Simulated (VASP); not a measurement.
# Mo (Im-3m) in VASP: relaxation of cell and atoms with r2SCAN

Aim: the relaxation of cell and atoms of Mo with r2SCAN.

Program: VASP 6.6.1. These are calculated values, not measurements. Logs are shortened: lines on timing, memory, paths and dates and some standing lists are left out, and cuts for length are marked.

## (1) The cell of the first run

The structure is cubic, space group Im-3m (No. 229). Conventional cell: a = 3.164 Å, b = 3.164 Å, c = 3.164 Å, α = 90.00°, β = 90.00°, γ = 90.00°. Mo (site symmetry m-3m) has 14 Mo at 2.74 to 3.16 Å within 3.6 Å.

## (2) Relaxation of cell and atoms, r2SCAN

POSCAR reads:

```
Mo
1.0
   -1.5819687003      1.5819687003      1.5819687003
    1.5819687003     -1.5819687003      1.5819687003
    1.5819687003      1.5819687003     -1.5819687003
Mo
1
Direct
    0.0000000000      0.0000000000      0.0000000000
```

INCAR.step1 reads:

```
ALGO = Normal
EDIFF = 1E-4
ENCUT = 600
GGA = PE
ISMEAR = 0
LASPH = T
LCHARG = F
LREAL = F
LWAVE = T
NELM = 80
PREC = Accurate
SIGMA = 0.1
```

INCAR.step2 reads:

```
ALGO = Normal
EDIFF = 1E-6
EDIFFG = -0.01
ENCUT = 600
IBRION = 2
ISIF = 3
ISMEAR = 0
ISTART = 1
LASPH = T
LCHARG = F
LMIXTAU = T
LREAL = F
LWAVE = F
METAGGA = R2SCAN
NELM = 80
NSW = 80
PREC = Accurate
SIGMA = 0.1
```

KPOINTS reads:

```
k-points
0
Gamma
  18 18 18
```

Potentials or basis: VASP PAW PBE potentials, release 64 (Mo_sv).

Command:

```sh
> cat potpaw_PBE.64/Mo_sv/POTCAR > POTCAR
> cp INCAR.step1 INCAR
> mpirun -np 1 vasp_std > vasp.out
> cp INCAR.step2 INCAR
> mpirun -np 1 vasp_std > vasp.out
```

OUTCAR:

```text
EDIFF = 1E-6
   EDIFFG = -0.01
   ENCUT = 600
   IBRION = 2
   ISIF = 3
   ISMEAR = 0
   ISTART = 1
   LASPH = T
   LREAL = F
   METAGGA = R2SCAN
   NELM = 80
   NSW = 80
   PREC = Accurate

 ion  position               nearest neighbor table
   1  0.000  0.000  0.000-

  LATTYP: Found a body centered cubic cell.
 ALAT       =     3.1639374006

  Lattice vectors:

 A1 = (  -1.5819687003,   1.5819687003,   1.5819687003)
 A2 = (   1.5819687003,  -1.5819687003,   1.5819687003)
 A3 = (   1.5819687003,   1.5819687003,  -1.5819687003)

Analysis of symmetry for initial positions (statically):
=====================================================================
 Subroutine PRICEL returns:
 Original cell was already a primitive cell.

 Routine SETGRP: Setting up the symmetry group for a
 body centered cubic supercell.

 Subroutine GETGRP returns: Found 48 space group operations
 (whereof 48 operations were pure point group operations)
 out of a pool of 48 trial point group operations.

The static configuration has the point symmetry O_h .

Analysis of symmetry for dynamics (positions and initial velocities):
=====================================================================
 Subroutine PRICEL returns:
 Original cell was already a primitive cell.

 Routine SETGRP: Setting up the symmetry group for a
 body centered cubic supercell.

 Subroutine GETGRP returns: Found 48 space group operations
 (whereof 48 operations were pure point group operations)
 out of a pool of 48 trial point group operations.

The dynamic configuration has the point symmetry O_h .

 Subroutine INISYM returns: Found 48 space group operations
 (whereof 48 operations are pure point group operations),
 and found     1 'primitive' translations

----------------------------------------------------------------------------------------

                                     Primitive cell

  volume of cell :      15.8363

  direct lattice vectors                    reciprocal lattice vectors
    -1.581968700  1.581968700  1.581968700     0.000000000  0.316061879  0.316061879
     1.581968700 -1.581968700  1.581968700     0.316061879  0.000000000  0.316061879
     1.581968700  1.581968700 -1.581968700     0.316061879  0.316061879  0.000000000

  length of vectors
     2.740050165  2.740050165  2.740050165     0.446978996  0.446978996  0.446978996

  position of ions in fractional coordinates (direct lattice)
     0.000000000  0.000000000  0.000000000

  ion indices of the primitive-cell ions
   primitive index   ion index
                 1           1

----------------------------------------------------------------------------------------

 KPOINTS: k-points

Automatic generation of k-mesh.
 Grid dimensions read from file:
 generate k-points for:   18   18   18

 Generating k-lattice:

  Cartesian coordinates                     Fractional coordinates (reciprocal lattice)
     0.000000000  0.017558993  0.017558993     0.055555556  0.000000000  0.000000000
     0.017558993  0.000000000  0.017558993     0.000000000  0.055555556  0.000000000
     0.017558993  0.017558993  0.000000000     0.000000000  0.000000000  0.055555556

  Length of vectors
     0.024832166  0.024832166  0.024832166

  Shift w.r.t. Gamma in fractional coordinates (k-lattice)
     0.000000000  0.000000000  0.000000000

 Subroutine IBZKPT returns following result:
 ===========================================

 Found    195 irreducible k-points:

 Following reciprocal coordinates:
            Coordinates               Weight
  0.000000  0.000000  0.000000      1.000000
  0.055556  0.000000  0.000000     12.000000
  0.111111  0.000000  0.000000     12.000000
  0.166667  0.000000  0.000000     12.000000
  0.222222  0.000000  0.000000     12.000000
  0.277778  0.000000  0.000000     12.000000
[... 16 lines left out ...]
  0.333333  0.111111 -0.000000     48.000000
  0.388889  0.111111 -0.000000     48.000000
 [... further k-points ...]
   k-points           NKPTS =    195   k-points in BZ     NKDIM =    195   number of bands    NBANDS=     11
   number of dos      NEDOS =    301   number of ions     NIONS =      1
   total plane-waves  NPLWV =  13824
   dimension x,y,z NGX =    24 NGY =   24 NGZ =   24
   dimension x,y,z NGXF=    48 NGYF=   48 NGZF=   48
   ions per type =               1
   NGX,Y,Z   is equivalent  to a cutoff of  14.56, 14.56, 14.56 a.u.
   NGXF,Y,Z  is equivalent  to a cutoff of  29.12, 29.12, 29.12 a.u.
 SYSTEM =  unknown system
   PREC   = accura    normal or accurate (medium, high low for compatibility)
   ISTART =      1    job   : 0-new  1-cont  2-samecut
   ICHARG =      0    charge: 1-file 2-atom 10-const
   ISPIN  =      1    spin polarized calculation?
   LNONCOLLINEAR =      F non collinear calculations
   LSORBIT =      F    spin-orbit coupling
   LASPH  =      T    aspherical Exc in radial PAW
   ENCUT  =  600.0 eV  44.10 Ry    6.64 a.u.   5.47  5.47  5.47*2*pi/ulx,y,z
   NELM   =     80;   NELMIN=  2; NELMDL=  0     # of ELM steps
   EDIFF  = 0.1E-05   stopping-criterion for ELM
   LREAL  =      F    real-space projection
   EDIFFG = -.1E-01   stopping-criterion for IOM
   NSW    =     80    number of steps for IOM
   IBRION =      2    ionic relax: 0-MD 1-quasi-New 2-CG
   NFREE  =      1    steps in history (QN), initial steepest desc. (CG)
   ISIF   =      3    stress and relaxation
   ISYM   =      2    0-nonsym 1-usesym 2-fastsym
   POTIM  = 0.5000    time-step for ionic-motion
   TEBEG  =    0.0;   TEEND  =   0.0 temperature during run
   PSTRESS=    0.0 pullay stress
   NELECT =      14.0000    total number of electrons
   NUPDOWN=      -1.0000    fix difference up-down
   EMIN   =  10.00;   EMAX   =-10.00  energy-range for DOS
   EFERMI =   0.00;   METHOD = LEGACY
   ISMEAR =     0;   SIGMA  =   0.10  broadening in eV -4-tet -1-fermi 0-gaus
   EFERMI_NEDOS =   21; number of points for ismear=-14 and -15
   IALGO  =     38    algorithm
   IMIX   =      4    mixing-type and parameters
     AMIX     =   0.40;   BMIX     =  1.00
     AMIX_MAG =   1.60;   BMIX_MAG =  1.00
  volume/ion in A,a.u.               =      15.84       106.87
  Fermi-wavevector in a.u.,A,eV,Ry     =   1.571205  2.969148 33.588517  2.468686
  Thomas-Fermi vector in A             =   2.672824
   LORBIT       =      0    0 simple, 1 ext, 2 COOP (PROOUT), +10 PAW based schemes
   METAGGA = R2SCAN    functional components
   LHFCALC =     F    Hartree Fock is set to
   AEXX    =    0.0000 exact exchange contribution
   IVDW    =     0    specifies the selected vdW correction
   LEPSILON=     F    determine dielectric tensor
   LRPA    =     F    only Hartree local field effects (RPA)
 conjugate gradient relaxation of ions
 non-spin polarized calculation
 Gauss-broadening in eV      SIGMA  =   0.10
  energy-cutoff  :      600.00
  volume of cell :       15.84
 maximum number of plane-waves:       543
 NGX is ok and might be reduce to    24
   NGX = 11   NGY = 11   NGZ = 11

--------------------------------------- Ionic step        1  -------------------------------------------

 number of electron      14.0000002 magnetization

 Free energy of the ion-electron system (eV)
  ---------------------------------------------------
  ext. energy  EPLUGINS =         0.00000000
  ---------------------------------------------------
  free energy    TOTEN  =       -26.07472082 eV

  energy without entropy =      -26.07184703  energy(sigma->0) =      -26.07328392

------------------------ aborting loop because EDIFF is reached ----------------------------------------

  FORCE on cell =-STRESS in cart. coord.  units (eV):
  Direction    XX          YY          ZZ          XY          YZ          ZX
  --------------------------------------------------------------------------------------
  -------------------------------------------------------------------------------------
  Total       -0.2318432     -0.2318432     -0.2318432     -0.0000000      0.0000000     -0.0000000
  in kB      -23.4558584    -23.4558584    -23.4558584     -0.0000000      0.0000000     -0.0000000
  external PRESSURE =     -23.4558584 kB  Pullay stress =       0.0000000 kB
[... 55 lines left out ...]
  energy  without entropy=      -26.0647918440  energy(sigma->0) =      -26.06609086

--------------------------------------- Ionic step        3  -------------------------------------------

 number of electron      14.0000002 magnetization

 Free energy of the ion-electron system (eV)
  ---------------------------------------------------
  ext. energy  EPLUGINS =         0.00000000
  ---------------------------------------------------
  free energy    TOTEN  =       -26.07575458 eV

  energy without entropy =      -26.07291191  energy(sigma->0) =      -26.07433324

 E-fermi :  12.4923     XC(G=0): -14.6107

 val. band max:       12.4872676146   @ k =  -0.3889   0.4444   0.2778
 cond. band min:      12.5200820971   @ k =   0.3889   0.1111   0.0556
 fundamental gap:      0.0328144825
 Fermi energy:        12.4923330467

 k-point     1 :       0.0000    0.0000    0.0000
  band No.  band energies     occupation
      1     -50.7434      2.00000
      2     -23.2255      2.00000
      3     -23.2255      2.00000
      4     -23.2255      2.00000
      5       4.8316      2.00000
      6      11.0659      2.00000
      7      11.0659      2.00000
      8      11.0659      2.00000
      9      14.3861      0.00000
     10      14.3861      0.00000
     11      27.9699      0.00000
[... 309 lines left out ...]
 k-point    24 :       0.3889    0.1111   -0.0000
  band No.  band energies     occupation
      1     -50.4553      2.00000
      2     -24.6196      2.00000
      3     -23.7380      2.00000
      4     -23.3018      2.00000
      5       7.3406      2.00000
      6       9.0795      2.00000
      7      12.4479      1.46995
      8      14.2150      0.00000
      9      15.4002      0.00000
     10      18.0496      0.00000
     11      24.7455      0.00000

 [... further k-points ...]

------------------------ aborting loop because EDIFF is reached ----------------------------------------

  FORCE on cell =-STRESS in cart. coord.  units (eV):
  Direction    XX          YY          ZZ          XY          YZ          ZX
  --------------------------------------------------------------------------------------
  -------------------------------------------------------------------------------------
  Total       -0.0010126     -0.0010126     -0.0010126      0.0000000     -0.0000000      0.0000000
  in kB       -0.1033530     -0.1033530     -0.1033530      0.0000000     -0.0000000      0.0000000
  external PRESSURE =      -0.1033530 kB  Pullay stress =       0.0000000 kB
[... 16 lines left out ...]
  FREE ENERGIE OF THE ION-ELECTRON SYSTEM (eV)
  ---------------------------------------------------
  free  energy   TOTEN  =       -26.0757545834 eV

  energy  without entropy=      -26.0729119065  energy(sigma->0) =      -26.07433324

 reached required accuracy - stopping structural energy minimisation
```

It took 3.8 min on 1 thread of AMD EPYC 9R45 (Zen 5), shared host; peak memory 0.15 GiB.

Results:

```
Free energy                           : -26.0758 eV
Relaxed volume                        : 15.70 Å³/atom
Relaxed cell                          : a = 2.732 Å, b = 2.732 Å, c = 2.732 Å, α = 109.47°, β = 109.47°, γ = 109.47°
Space group after relaxing (to 0.1 Å) : Im-3m (No. 229)
Energy gained by relaxing             : 1.0 meV/atom
Ionic steps                           : 3
Pressure after relaxing               : 0.0 GPa
Band gap on the k mesh                : zero (bands 7 and 8 overlap by 5.53 eV)
```

The path:
```tsv
step	energy change (eV)	largest force (eV/Å)	pressure (GPa)	volume (Å³)
1	0.0000	0.0000	-2.35	15.84
2	0.0073	0.0000	7.12	15.31
3	-0.0010	0.0000	-0.01	15.70
```

Final structure:
```
Mo
1.0
    -1.57734    1.57734    1.57734
     1.57734   -1.57734    1.57734
     1.57734    1.57734   -1.57734
Mo
1
Cartesian
  0.0000 0.0000 0.0000
```

Levels at points of the mesh, in eV from the Fermi level:
```
           k point  band 5  band 6  band 7  band 8  band 9  band 10
(0.00, 0.00, 0.00)   -7.66   -1.43   -1.43   -1.43    1.89     1.89
(0.50, 0.00, 0.00)   -5.58   -3.58    1.55    1.87    2.57     4.89
(0.50, 0.50, 0.50)   -5.63   -5.63    4.10    4.10    4.10     9.43
```

Caveat: the PAW data sets were made with another functional, which shifts forces and pressure a little.

The gap in the log of VASP goes by the Fermi energy; the results here count the filled bands.